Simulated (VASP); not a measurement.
# SnSe2 (P-3m1) in VASP: notebook

SnSe2 is run at these levels: PBE; tasks: single point, relaxation of cell and atoms.

Program: VASP 6.6.1. These are calculated values, not measurements. Logs are shortened: lines on timing, memory, paths and dates and some standing lists are left out, and cuts for length are marked.

## Step 1: The cell of the first run

It takes space group P-3m1 (No. 164, trigonal). The conventional cell has a = 3.873 Å, b = 3.873 Å, c = 7.020 Å, α = 90.00°, β = 90.00°, γ = 120.00°. Sn (site symmetry -3m) has 6 Se at 2.75 Å within 3.6 Å. Within 3.6 Å of Se (site symmetry 3m) lie 3 Sn at 2.75 Å.

## Step 2: Single point, PBE

INCAR reads:

```
SYSTEM = SnSe2
PREC     = Accurate       ! precision mode
ENCUT    = 520            ! plane-wave cutoff, eV
EDIFF    = 1E-6           ! SCF threshold, eV
ISMEAR   = 0              ! smearing method
SIGMA    = 0.02           ! smearing width, eV
LREAL    = .FALSE.        ! projectors in reciprocal space
LASPH    = .TRUE.         ! aspherical terms in the spheres
NELM     = 80             ! most SCF steps
ALGO     = Normal         ! electronic algorithm
ISIF     = 2              ! what is computed and relaxed
LWAVE    = .FALSE.        ! write WAVECAR
LCHARG   = .TRUE.         ! write CHGCAR
GGA      = PE             ! functional
LELF     = .TRUE.         ! ELF
LVHAR    = .TRUE.       
NBANDS   = 20             ! bands
```

KPOINTS reads:

```
regular mesh
0
G
  9 9 4
  0 0 0
```

POSCAR reads:

```
SnSe2
1.0
    3.8727418888      0.0000000000      0.0000000000
   -1.9363709444      3.3538928580      0.0000000000
    0.0000000000      0.0000000000      7.0195723728
Sn Se
1 2
Direct
    0.0000000000      0.0000000000      0.5000000000
    0.6666666667      0.3333333333      0.2728291571
    0.3333333333      0.6666666667      0.7271708429
```

Potentials or basis: VASP PAW PBE potentials, release 64 (Sn_d, Se).

The run is started by

```console
$ cat potpaw_PBE.64/Sn_d/POTCAR potpaw_PBE.64/Se/POTCAR > POTCAR
$ mpirun -np 1 vasp_std > vasp.out
```

OUTCAR:

```text
SYSTEM = SnSe2
   PREC = Accurate
   ENCUT = 520
   EDIFF = 1E-6
   ISMEAR = 0
   LREAL = .FALSE.
   LASPH = .TRUE.
   NELM = 80
   ISIF = 2
   GGA = PE

 ion  position               nearest neighbor table
   1  0.000  0.000  0.500-   2 2.75   3 2.75   3 2.75   2 2.75   2 2.75   3 2.75
   2  0.667  0.333  0.273-   1 2.75   1 2.75   1 2.75
   3  0.333  0.667  0.727-   1 2.75   1 2.75   1 2.75

  LATTYP: Found a hexagonal cell.
 ALAT       =     3.8727418888
 C/A-ratio  =     1.8125587954

  Lattice vectors:

 A1 = (   3.8727418888,   0.0000000000,   0.0000000000)
 A2 = (  -1.9363709444,   3.3538928580,   0.0000000000)
 A3 = (   0.0000000000,   0.0000000000,   7.0195723728)

Analysis of symmetry for initial positions (statically):
=====================================================================
 Subroutine PRICEL returns:
 Original cell was already a primitive cell.

 Routine SETGRP: Setting up the symmetry group for a
 hexagonal supercell.

 Subroutine GETGRP returns: Found 12 space group operations
 (whereof 12 operations were pure point group operations)
 out of a pool of 24 trial point group operations.

The static configuration has the point symmetry D_3d.

Analysis of symmetry for dynamics (positions and initial velocities):
=====================================================================
 Subroutine PRICEL returns:
 Original cell was already a primitive cell.

 Routine SETGRP: Setting up the symmetry group for a
 hexagonal supercell.

 Subroutine GETGRP returns: Found 12 space group operations
 (whereof 12 operations were pure point group operations)
 out of a pool of 24 trial point group operations.

The dynamic configuration has the point symmetry D_3d.

 Subroutine INISYM returns: Found 12 space group operations
 (whereof 12 operations are pure point group operations),
 and found     1 'primitive' translations

----------------------------------------------------------------------------------------

                                     Primitive cell

  volume of cell :      91.1756

  direct lattice vectors                    reciprocal lattice vectors
     3.872741889  0.000000000  0.000000000     0.258214988  0.149080493  0.000000000
    -1.936370944  3.353892858  0.000000000     0.000000000  0.298160986  0.000000000
     0.000000000  0.000000000  7.019572373     0.000000000  0.000000000  0.142458820

  length of vectors
     3.872741889  3.872741889  7.019572373     0.298160986  0.298160986  0.142458820

  position of ions in fractional coordinates (direct lattice)
     0.000000000  0.000000000  0.500000000
     0.666666667  0.333333333  0.272829157
     0.333333333  0.666666667  0.727170843

  ion indices of the primitive-cell ions
   primitive index   ion index
                 1           1
                 2           2
                 3           3

----------------------------------------------------------------------------------------

 KPOINTS: regular mesh

Automatic generation of k-mesh.
 Grid dimensions read from file:
 generate k-points for:    9    9    4

 Generating k-lattice:

  Cartesian coordinates                     Fractional coordinates (reciprocal lattice)
     0.028690554  0.016564499  0.000000000     0.111111111  0.000000000  0.000000000
     0.000000000  0.033128998  0.000000000     0.000000000  0.111111111  0.000000000
     0.000000000  0.000000000  0.035614705     0.000000000  0.000000000  0.250000000

  Length of vectors
     0.033128998  0.033128998  0.035614705

  Shift w.r.t. Gamma in fractional coordinates (k-lattice)
     0.000000000  0.000000000  0.000000000

 Subroutine IBZKPT returns following result:
 ===========================================

 Found     43 irreducible k-points:

 Following reciprocal coordinates:
            Coordinates               Weight
  0.000000  0.000000  0.000000      1.000000
  0.111111  0.000000  0.000000      6.000000
  0.222222  0.000000  0.000000      6.000000
  0.333333  0.000000  0.000000      6.000000
  0.444444  0.000000  0.000000      6.000000
  0.111111  0.111111  0.000000      6.000000
[... 16 lines left out ...]
  0.222222  0.111111  0.250000     12.000000
 -0.111111  0.333333  0.250000     12.000000
 [... further k-points ...]
   k-points           NKPTS =     43   k-points in BZ     NKDIM =     43   number of bands    NBANDS=     20
   number of dos      NEDOS =    301   number of ions     NIONS =      3
   total plane-waves  NPLWV =  48600
   dimension x,y,z NGX =    30 NGY =   30 NGZ =   54
   dimension x,y,z NGXF=    60 NGYF=   60 NGZF=  108
   ions per type =               1   2
   NGX,Y,Z   is equivalent  to a cutoff of  12.88, 12.88, 12.79 a.u.
   NGXF,Y,Z  is equivalent  to a cutoff of  25.76, 25.76, 25.58 a.u.
 SYSTEM =  SnSe2
   PREC   = accura    normal or accurate (medium, high low for compatibility)
   ISTART =      0    job   : 0-new  1-cont  2-samecut
   ICHARG =      2    charge: 1-file 2-atom 10-const
   ISPIN  =      1    spin polarized calculation?
   LNONCOLLINEAR =      F non collinear calculations
   LSORBIT =      F    spin-orbit coupling
   LASPH  =      T    aspherical Exc in radial PAW
   ENCUT  =  520.0 eV  38.22 Ry    6.18 a.u.   7.20  7.20 13.05*2*pi/ulx,y,z
   NELM   =     80;   NELMIN=  2; NELMDL= -5     # of ELM steps
   EDIFF  = 0.1E-05   stopping-criterion for ELM
   LREAL  =      F    real-space projection
   EDIFFG = 0.1E-04   stopping-criterion for IOM
   NSW    =      0    number of steps for IOM
   IBRION =     -1    ionic relax: 0-MD 1-quasi-New 2-CG
   NFREE  =      0    steps in history (QN), initial steepest desc. (CG)
   ISIF   =      2    stress and relaxation
   ISYM   =      2    0-nonsym 1-usesym 2-fastsym
   POTIM  = 0.5000    time-step for ionic-motion
   TEBEG  =    0.0;   TEEND  =   0.0 temperature during run
   PSTRESS=    0.0 pullay stress
   NELECT =      26.0000    total number of electrons
   NUPDOWN=      -1.0000    fix difference up-down
   EMIN   =  10.00;   EMAX   =-10.00  energy-range for DOS
   EFERMI =   0.00;   METHOD = LEGACY
   ISMEAR =     0;   SIGMA  =   0.02  broadening in eV -4-tet -1-fermi 0-gaus
   EFERMI_NEDOS =   21; number of points for ismear=-14 and -15
   IALGO  =     38    algorithm
   IMIX   =      4    mixing-type and parameters
     AMIX     =   0.40;   BMIX     =  1.00
     AMIX_MAG =   1.60;   BMIX_MAG =  1.00
  volume/ion in A,a.u.               =      30.39       205.09
  Fermi-wavevector in a.u.,A,eV,Ry     =   1.077556  2.036285 15.798089  1.161127
  Thomas-Fermi vector in A             =   2.213471
   LORBIT       =      0    0 simple, 1 ext, 2 COOP (PROOUT), +10 PAW based schemes
   GGA     = PE    functional components
   LHFCALC =     F    Hartree Fock is set to
   AEXX    =    0.0000 exact exchange contribution
   IVDW    =     0    specifies the selected vdW correction
   LEPSILON=     F    determine dielectric tensor
   LRPA    =     F    only Hartree local field effects (RPA)
 non-spin polarized calculation
 Gauss-broadening in eV      SIGMA  =   0.02
  energy-cutoff  :      520.00
  volume of cell :       91.18
 maximum number of plane-waves:      2480
 NGX is ok and might be reduce to    30
   NGX = 15   NGY = 15   NGZ = 27

 number of electron      25.9999989 magnetization

 Free energy of the ion-electron system (eV)
  ---------------------------------------------------
  ext. energy  EPLUGINS =         0.00000000
  ---------------------------------------------------
  free energy    TOTEN  =       -11.87392680 eV

  energy without entropy =      -11.87392680  energy(sigma->0) =      -11.87392680

 E-fermi :   2.6478     XC(G=0):  -8.5639

 val. band max:        2.5037218812   @ k =   0.1111   0.0000   0.2500
 cond. band min:       3.2609567944   @ k =   0.4444   0.0000   0.5000
 fundamental gap:      0.7572349131
 Fermi energy:         2.6477982991

 k-point     1 :       0.0000    0.0000    0.0000
  band No.  band energies     occupation
      1     -18.6175      2.00000
      2     -18.6175      2.00000
      3     -18.5853      2.00000
      4     -18.5761      2.00000
      5     -18.5761      2.00000
      6     -10.8484      2.00000
[... 12 lines left out ...]
     19      11.3597      0.00000
     20      11.3965      0.00000

 k-point     2 :       0.1111    0.0000    0.0000
  band No.  band energies     occupation
      1     -18.6215      2.00000
      2     -18.6135      2.00000
      3     -18.5827      2.00000
      4     -18.5787      2.00000
      5     -18.5759      2.00000
      6     -10.7368      2.00000
[... 12 lines left out ...]
     19      10.4522      0.00000
     20      11.3754      0.00000

 k-point     3 :       0.2222    0.0000    0.0000
  band No.  band energies     occupation
      1     -18.6333      2.00000
      2     -18.6051      2.00000
      3     -18.5858      2.00000
      4     -18.5737      2.00000
      5     -18.5736      2.00000
      6     -10.4181      2.00000
[... 12 lines left out ...]
     19      10.8835      0.00000
     20      10.9713      0.00000

 k-point     4 :       0.3333    0.0000    0.0000
  band No.  band energies     occupation
      1     -18.6481      2.00000
      2     -18.5994      2.00000
      3     -18.5918      2.00000
      4     -18.5672      2.00000
      5     -18.5638      2.00000
      6      -9.9553      2.00000
[... 12 lines left out ...]
     19      10.8591      0.00000
     20      11.6567      0.00000

 k-point     5 :       0.4444    0.0000    0.0000
  band No.  band energies     occupation
      1     -18.6582      2.00000
      2     -18.5980      2.00000
      3     -18.5954      2.00000
      4     -18.5606      2.00000
      5     -18.5573      2.00000
      6      -9.5123      2.00000
[... 12 lines left out ...]
     19      11.2995      0.00000
     20      12.0886      0.00000
[... 353 lines left out ...]
      6      -9.5008      2.00000
[... 12 lines left out ...]
     19      10.9978      0.00000
     20      12.5004      0.00000

 k-point    22 :       0.1111    0.1111    0.2500
  band No.  band energies     occupation
      1     -18.6281      2.00000
      2     -18.6090      2.00000
      3     -18.5826      2.00000
      4     -18.5789      2.00000
      5     -18.5731      2.00000
      6     -10.5017      2.00000
[... 12 lines left out ...]
     19      10.5209      0.00000
     20      10.9048      0.00000

 k-point    23 :       0.2222    0.1111    0.2500
  band No.  band energies     occupation
      1     -18.6393      2.00000
      2     -18.6045      2.00000
      3     -18.5875      2.00000
      4     -18.5749      2.00000
      5     -18.5646      2.00000
      6     -10.1086      2.00000
[... 12 lines left out ...]
     19      10.8039      0.00000
     20      11.5052      0.00000

 k-point    24 :      -0.1111    0.3333    0.2500
  band No.  band energies     occupation
      1     -18.6393      2.00000
      2     -18.6045      2.00000
      3     -18.5875      2.00000
      4     -18.5749      2.00000
      5     -18.5646      2.00000
      6     -10.1087      2.00000
[... 12 lines left out ...]
     19      10.2318      0.00000
     20      10.9713      0.00000

 [... further k-points ...]
[... 5 lines left out ...]
  --------------------------------------------------------------------------------------
  -------------------------------------------------------------------------------------
  Total        0.0078788      0.0078788      0.0230498     -0.0000000      0.0000000      0.0000000
  in kB        0.1384505      0.1384505      0.4050411     -0.0000000      0.0000000      0.0000000
  external PRESSURE =       0.2273140 kB  Pullay stress =       0.0000000 kB

 VOLUME and BASIS-vectors are now :
 -----------------------------------------------------------------------------
  energy-cutoff  :      520.00
  volume of cell :       91.18
      direct lattice vectors                 reciprocal lattice vectors
     3.872741889  0.000000000  0.000000000     0.258214988  0.149080493  0.000000000
    -1.936370944  3.353892858  0.000000000     0.000000000  0.298160986  0.000000000
     0.000000000  0.000000000  7.019572373     0.000000000  0.000000000  0.142458820

 POSITION                                       TOTAL-FORCE (eV/Angst)
 -----------------------------------------------------------------------------------
      0.00000      0.00000      3.50979        -0.000000      0.000000     -0.000000
      1.93637      1.11796      1.91514        -0.000000      0.000000     -0.008853
     -0.00000      2.23593      5.10443         0.000000      0.000000      0.008853
 -----------------------------------------------------------------------------------
    total drift:                                0.000000     -0.000000      0.000000

  FREE ENERGIE OF THE ION-ELECTRON SYSTEM (eV)
  ---------------------------------------------------
  free  energy   TOTEN  =       -11.8739267973 eV

  energy  without entropy=      -11.8739267973  energy(sigma->0) =      -11.87392680
```

It took 75 s on 1 thread of Intel Xeon Platinum 8259CL at 2.50GHz (Skylake/Cascade Lake), shared host; peak memory 0.25 GiB.

What came out:

```
Free energy            : -11.8739 eV
Pressure               : 0.0 GPa
Largest force          : 0.009 eV/Å
Band gap on the k mesh : 0.76 eV, indirect (least direct gap 1.11 eV)
```

Forces in eV/Å, atoms in the order of the input:
```
Sn   0.000  0.000  0.000
Se   0.000  0.000 -0.009
Se   0.000  0.000  0.009
```

Caveat: spin-orbit coupling is left out, which moves the levels of the heavy elements; this functional lacks dispersion, which binds the layers, so the pressure and a relaxed spacing across them are unreliable. A k mesh can miss the band edges.

## Step 3: Relaxation of cell and atoms, PBE

This run uses another cell than the first one, of 30.53 Å³/atom, 1.004 times its volume.

INCAR reads:

```
SYSTEM = SnSe2
PREC = Accurate
ENCUT = 600
EDIFF = 1E-6
ISMEAR = 0
SIGMA = 0.02
LREAL = .FALSE.
LASPH = .TRUE.
NELM = 80
ALGO = Normal
ISIF = 3
LWAVE = .FALSE.
LCHARG = .FALSE.
GGA = PE
IBRION = 2
NSW = 80
EDIFFG = -0.01
```

KPOINTS is that of step 2.

POSCAR reads:

```
SnSe2
1.0
    3.8810025693      0.0000000000      0.0000000000
   -1.9405012846      3.3610468171      0.0000000000
    0.0000000000      0.0000000000      7.0207883570
Sn Se
1 2
Direct
    0.0000000000      0.0000000000      0.5000000000
    0.6666666667      0.3333333333      0.2739311241
    0.3333333333      0.6666666667      0.7260688759
```

Potentials or basis: VASP PAW PBE potentials, release 64 (Sn_d, Se).

The run is started by

```console
$ cat potpaw_PBE.64/Sn_d/POTCAR potpaw_PBE.64/Se/POTCAR > POTCAR
$ mpirun -np 1 vasp_std > vasp.out
```

Run time: 2.9 min. Hardware: 1 thread of Intel Xeon Platinum 8259CL at 2.50GHz (Skylake/Cascade Lake), shared host; peak memory 0.28 GiB.

The run converged. Its results:

| Quantity | Value |
| --- | --- |
| Free energy | -11.8740 eV |
| Relaxed volume | 30.49 Å³/atom |
| Relaxed cell | a = 3.873 Å, b = 3.873 Å, c = 7.043 Å, α = 90.00°, β = 90.00°, γ = 120.00° |
| Space group after relaxing (to 0.05 Å) | P-3m1 (No. 164) |
| Energy gained by relaxing | 0.2 meV/atom |
| Ionic steps | 5 |
| Pressure after relaxing | 0.0 GPa |
| Band gap on the k mesh | 0.76 eV, indirect (least direct gap 1.11 eV) |

Step by step:
```
step  energy change (eV)  largest force (eV/Å)  pressure (GPa)  volume (Å³)
   1              0.0000                0.0524            0.02        91.58
   2             -0.0005                0.0042           -0.07        91.64
   3             -0.0005                0.0075           -0.10        91.65
   4             -0.0005                0.0058            0.06        91.41
   5             -0.0006                0.0018           -0.01        91.48
```

Final structure:
```
Sn Se
1.0
     3.87271    0.00000    0.00000
    -1.93635    3.35386    0.00000
     0.00000    0.00000    7.04321
Sn Se
1 2
Direct
  0.00000 0.00000 0.50000
  0.66667 0.33333 0.27347
  0.33333 0.66667 0.72653
```

Levels at points of the mesh, in eV from the valence-band top:
```
           k point  band 9  band 10  band 11  band 12  band 13  band 14  band 15  band 16  band 17
(0.00, 0.00, 0.00)   -0.55    -0.47    -0.47    -0.12    -0.12     1.09     3.08     4.58     4.58
(0.00, 0.00, 0.50)   -1.49    -0.49    -0.49    -0.09    -0.09     1.95     3.00     4.51     4.51
```

Caveat: spin-orbit coupling is left out, which moves the levels of the heavy elements; this functional lacks dispersion, which binds the layers, so the pressure and a relaxed spacing across them are unreliable.
